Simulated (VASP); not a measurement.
# W in VASP: further runs

W is run at these levels: PBE; tasks: electric field gradients.

All numbers are computed with VASP 6.6.1; they aren't measurements. Logs are shortened: lines on timing, memory, paths and dates and some standing lists are left out, and cuts for length are marked.

### Step 1. The cell of the first run

Symmetry: Im-3m, No. 229, cubic system. Conventional cell: a = 3.185 Å, b = 3.185 Å, c = 3.185 Å, α = 90.00°, β = 90.00°, γ = 90.00°. Within 3.6 Å of W (site symmetry m-3m) lie 14 W at 2.76 to 3.18 Å.

### Step 2. Electric field gradients, PBE

Contents of INCAR:

```
ALGO = Normal
EDIFF = 1E-8
ENCUT = 400
GGA = PE
GGA_COMPAT = F
ISIF = 2
ISMEAR = -1
LASPH = T
LCHARG = F
LEFG = T
LREAL = F
LWAVE = F
NBANDS = 13
NELM = 120
PREC = Accurate
SIGMA = 0.08
```

Contents of KPOINTS:

```
k-points
0
Gamma
  14 14 14
```

Contents of POSCAR:

```
W
1.0
   -1.5923524697      1.5923524697      1.5923524697
    1.5923524697     -1.5923524697      1.5923524697
    1.5923524697      1.5923524697     -1.5923524697
W
1
Direct
    0.0000000000      0.0000000000      0.0000000000
```

Potentials or basis: VASP PAW PBE potentials, release 64 (W_sv).

Command:

```sh
> cat potpaw_PBE.64/W_sv/POTCAR > POTCAR
> mpirun -np 1 vasp_std > vasp.out
```

OUTCAR:

```text
EDIFF = 1E-8
   ENCUT = 400
   GGA = PE
   ISIF = 2
   ISMEAR = -1
   LASPH = T
   LREAL = F
   NELM = 120
   PREC = Accurate

 ion  position               nearest neighbor table
   1  0.000  0.000  0.000-

  LATTYP: Found a body centered cubic cell.
 ALAT       =     3.1847049394

  Lattice vectors:

 A1 = (  -1.5923524697,   1.5923524697,   1.5923524697)
 A2 = (   1.5923524697,  -1.5923524697,   1.5923524697)
 A3 = (   1.5923524697,   1.5923524697,  -1.5923524697)

Analysis of symmetry for initial positions (statically):
=====================================================================
 Subroutine PRICEL returns:
 Original cell was already a primitive cell.

 Routine SETGRP: Setting up the symmetry group for a
 body centered cubic supercell.

 Subroutine GETGRP returns: Found 48 space group operations
 (whereof 48 operations were pure point group operations)
 out of a pool of 48 trial point group operations.

The static configuration has the point symmetry O_h .

Analysis of symmetry for dynamics (positions and initial velocities):
=====================================================================
 Subroutine PRICEL returns:
 Original cell was already a primitive cell.

 Routine SETGRP: Setting up the symmetry group for a
 body centered cubic supercell.

 Subroutine GETGRP returns: Found 48 space group operations
 (whereof 48 operations were pure point group operations)
 out of a pool of 48 trial point group operations.

The dynamic configuration has the point symmetry O_h .

 Subroutine INISYM returns: Found 48 space group operations
 (whereof 48 operations are pure point group operations),
 and found     1 'primitive' translations

----------------------------------------------------------------------------------------

                                     Primitive cell

  volume of cell :      16.1502

  direct lattice vectors                    reciprocal lattice vectors
    -1.592352470  1.592352470  1.592352470     0.000000000  0.314000832  0.314000832
     1.592352470 -1.592352470  1.592352470     0.314000832  0.000000000  0.314000832
     1.592352470  1.592352470 -1.592352470     0.314000832  0.314000832  0.000000000

  length of vectors
     2.758035381  2.758035381  2.758035381     0.444064235  0.444064235  0.444064235

  position of ions in fractional coordinates (direct lattice)
     0.000000000  0.000000000  0.000000000

  ion indices of the primitive-cell ions
   primitive index   ion index
                 1           1

----------------------------------------------------------------------------------------

 KPOINTS: k-points

Automatic generation of k-mesh.
 Grid dimensions read from file:
 generate k-points for:   14   14   14

 Generating k-lattice:

  Cartesian coordinates                     Fractional coordinates (reciprocal lattice)
     0.000000000  0.022428631  0.022428631     0.071428571  0.000000000  0.000000000
     0.022428631  0.000000000  0.022428631     0.000000000  0.071428571  0.000000000
     0.022428631  0.022428631  0.000000000     0.000000000  0.000000000  0.071428571

  Length of vectors
     0.031718874  0.031718874  0.031718874

  Shift w.r.t. Gamma in fractional coordinates (k-lattice)
     0.000000000  0.000000000  0.000000000

 Subroutine IBZKPT returns following result:
 ===========================================

 Found    104 irreducible k-points:

 Following reciprocal coordinates:
            Coordinates               Weight
  0.000000  0.000000  0.000000      1.000000
  0.071429  0.000000  0.000000     12.000000
  0.142857  0.000000  0.000000     12.000000
  0.214286  0.000000  0.000000     12.000000
  0.285714  0.000000  0.000000     12.000000
  0.357143  0.000000  0.000000     12.000000
[... 16 lines left out ...]
  0.285714  0.285714  0.000000     24.000000
  0.357143  0.285714  0.000000     24.000000
 [... further k-points ...]
   k-points           NKPTS =    104   k-points in BZ     NKDIM =    104   number of bands    NBANDS=     13
   number of dos      NEDOS =    301   number of ions     NIONS =      1
   total plane-waves  NPLWV =   5832
   dimension x,y,z NGX =    18 NGY =   18 NGZ =   18
   dimension x,y,z NGXF=    36 NGYF=   36 NGZF=   36
   ions per type =               1
   NGX,Y,Z   is equivalent  to a cutoff of  10.85, 10.85, 10.85 a.u.
   NGXF,Y,Z  is equivalent  to a cutoff of  21.70, 21.70, 21.70 a.u.
 SYSTEM =  unknown system
   PREC   = accura    normal or accurate (medium, high low for compatibility)
   ISTART =      0    job   : 0-new  1-cont  2-samecut
   ICHARG =      2    charge: 1-file 2-atom 10-const
   ISPIN  =      1    spin polarized calculation?
   LNONCOLLINEAR =      F non collinear calculations
   LSORBIT =      F    spin-orbit coupling
   LASPH  =      T    aspherical Exc in radial PAW
   ENCUT  =  400.0 eV  29.40 Ry    5.42 a.u.   4.50  4.50  4.50*2*pi/ulx,y,z
   NELM   =    120;   NELMIN=  2; NELMDL= -5     # of ELM steps
   EDIFF  = 0.1E-07   stopping-criterion for ELM
   LREAL  =      F    real-space projection
   EDIFFG = 0.1E-06   stopping-criterion for IOM
   NSW    =      0    number of steps for IOM
   IBRION =     -1    ionic relax: 0-MD 1-quasi-New 2-CG
   NFREE  =      0    steps in history (QN), initial steepest desc. (CG)
   ISIF   =      2    stress and relaxation
   ISYM   =      2    0-nonsym 1-usesym 2-fastsym
   POTIM  = 0.5000    time-step for ionic-motion
   TEBEG  =    0.0;   TEEND  =   0.0 temperature during run
   PSTRESS=    0.0 pullay stress
   NELECT =      14.0000    total number of electrons
   NUPDOWN=      -1.0000    fix difference up-down
   EMIN   =  10.00;   EMAX   =-10.00  energy-range for DOS
   EFERMI =   0.00;   METHOD = LEGACY
   ISMEAR =    -1;   SIGMA  =   0.08  broadening in eV -4-tet -1-fermi 0-gaus
   EFERMI_NEDOS =   21; number of points for ismear=-14 and -15
   IALGO  =     38    algorithm
   IMIX   =      4    mixing-type and parameters
     AMIX     =   0.40;   BMIX     =  1.00
     AMIX_MAG =   1.60;   BMIX_MAG =  1.00
  volume/ion in A,a.u.               =      16.15       108.99
  Fermi-wavevector in a.u.,A,eV,Ry     =   1.560960  2.949786 33.151882  2.436595
  Thomas-Fermi vector in A             =   2.664095
   LORBIT       =      0    0 simple, 1 ext, 2 COOP (PROOUT), +10 PAW based schemes
   GGA     = PE    functional components
   LHFCALC =     F    Hartree Fock is set to
   AEXX    =    0.0000 exact exchange contribution
   IVDW    =     0    specifies the selected vdW correction
   LEPSILON=     F    determine dielectric tensor
   LRPA    =     F    only Hartree local field effects (RPA)
 non-spin polarized calculation
  energy-cutoff  :      400.00
  volume of cell :       16.15
 maximum number of plane-waves:       321
 NGX is ok and might be reduce to    18
   NGX =  9   NGY =  9   NGZ =  9

 number of electron      13.9999993 magnetization

 Free energy of the ion-electron system (eV)
  ---------------------------------------------------
  ext. energy  EPLUGINS =         0.00000000
  ---------------------------------------------------
  free energy    TOTEN  =       -12.95416433 eV

  energy without entropy =      -12.94140542  energy(sigma->0) =      -12.94778488

 E-fermi :  11.2421     XC(G=0): -13.5370

 val. band max:       11.1879388579   @ k =   0.5000   0.5000   0.2143
 cond. band min:      11.2643729219   @ k =  -0.4286   0.5000   0.2857
 fundamental gap:      0.0764340639
 Fermi energy:        11.2420905367

 k-point     1 :       0.0000    0.0000    0.0000
  band No.  band energies     occupation
      1     -63.0418      2.00000
      2     -26.6289      2.00000
      3     -26.6289      2.00000
      4     -26.6289      2.00000
      5       1.6416      2.00000
      6       9.9730      2.00000
      7       9.9730      2.00000
      8       9.9730      2.00000
      9      13.3894      0.00000
     10      13.3894      0.00000
     11      25.6508      0.00000
     12      25.6508      0.00000
     13      25.6508      0.00000
[... 353 lines left out ...]
 k-point    24 :       0.3571    0.2857    0.0000
  band No.  band energies     occupation
      1     -62.9037      2.00000
      2     -27.5587      2.00000
      3     -27.3743      2.00000
      4     -26.7807      2.00000
      5       6.8158      2.00000
      6       8.2253      2.00000
      7       8.9068      2.00000
      8      13.6039      0.00000
      9      14.1830      0.00000
     10      19.3163      0.00000
     11      21.1596      0.00000
     12      23.1917      0.00000
     13      28.0824      0.00000

 [... further k-points ...]

------------------------ aborting loop because EDIFF is reached ----------------------------------------

  FORCE on cell =-STRESS in cart. coord.  units (eV):
  Direction    XX          YY          ZZ          XY          YZ          ZX
  --------------------------------------------------------------------------------------
  -------------------------------------------------------------------------------------
  Total        0.0435717      0.0435717      0.0435717      0.0000000      0.0000000     -0.0000000
  in kB        4.3225270      4.3225270      4.3225270      0.0000000      0.0000000     -0.0000000
  external PRESSURE =       4.3225270 kB  Pullay stress =       0.0000000 kB

 VOLUME and BASIS-vectors are now :
 -----------------------------------------------------------------------------
  energy-cutoff  :      400.00
  volume of cell :       16.15
      direct lattice vectors                 reciprocal lattice vectors
    -1.592352470  1.592352470  1.592352470     0.000000000  0.314000832  0.314000832
     1.592352470 -1.592352470  1.592352470     0.314000832  0.000000000  0.314000832
     1.592352470  1.592352470 -1.592352470     0.314000832  0.314000832  0.000000000

 POSITION                                       TOTAL-FORCE (eV/Angst)
 -----------------------------------------------------------------------------------
      0.00000      0.00000      0.00000        -0.000000      0.000000     -0.000000
 -----------------------------------------------------------------------------------
    total drift:                                0.000000      0.000000      0.000000

  FREE ENERGIE OF THE ION-ELECTRON SYSTEM (eV)
  ---------------------------------------------------
  free  energy   TOTEN  =       -12.9541643313 eV

  energy  without entropy=      -12.9414054220  energy(sigma->0) =      -12.94778488

 Electric field gradients (V/A^2)
---------------------------------------------------------------------
 ion       V_xx      V_yy      V_zz      V_xy      V_xz      V_yz
---------------------------------------------------------------------
   1       0.000    -0.000     0.000     0.001     0.001     0.001
---------------------------------------------------------------------

 Electric field gradients after diagonalization (V/A^2)
 (convention: |V_zz| > |V_xx| > |V_yy|)
----------------------------------------------------------------------
 ion       V_xx      V_yy      V_zz     asymmetry (V_yy - V_xx)/ V_zz
----------------------------------------------------------------------
   1      -0.001    -0.001     0.002       0.000
----------------------------------------------------------------------

           NMR quadrupolar parameters

 Cq : quadrupolar parameter    Cq=e*Q*V_zz/h
 eta: asymmetry parameters     (V_yy - V_xx)/ V_zz
 Q  : nuclear electric quadrupole moment in mb (millibarn)
----------------------------------------------------------------------
 ion       Cq(MHz)       eta       Q (mb)
----------------------------------------------------------------------
   1       0.000       0.000       1.000
----------------------------------------------------------------------
```

Wall time 16 s (1 thread of Intel Xeon 8481C, shared host); peak memory 0.13 GiB.

Results:

```
Free energy                             : -12.9542 eV
Pressure                                : 0.4 GPa
Band gap on the k mesh                  : zero (bands 7 and 8 overlap by 6.23 eV)
Largest electric field gradient by atom : under 0.05 V/Å² on every atom
```

Caveat: spin-orbit coupling is left out, which moves the levels of the heavy elements.

[end of part 1 of 2]

The gap in the log of VASP goes by the Fermi energy; the results here count the filled bands.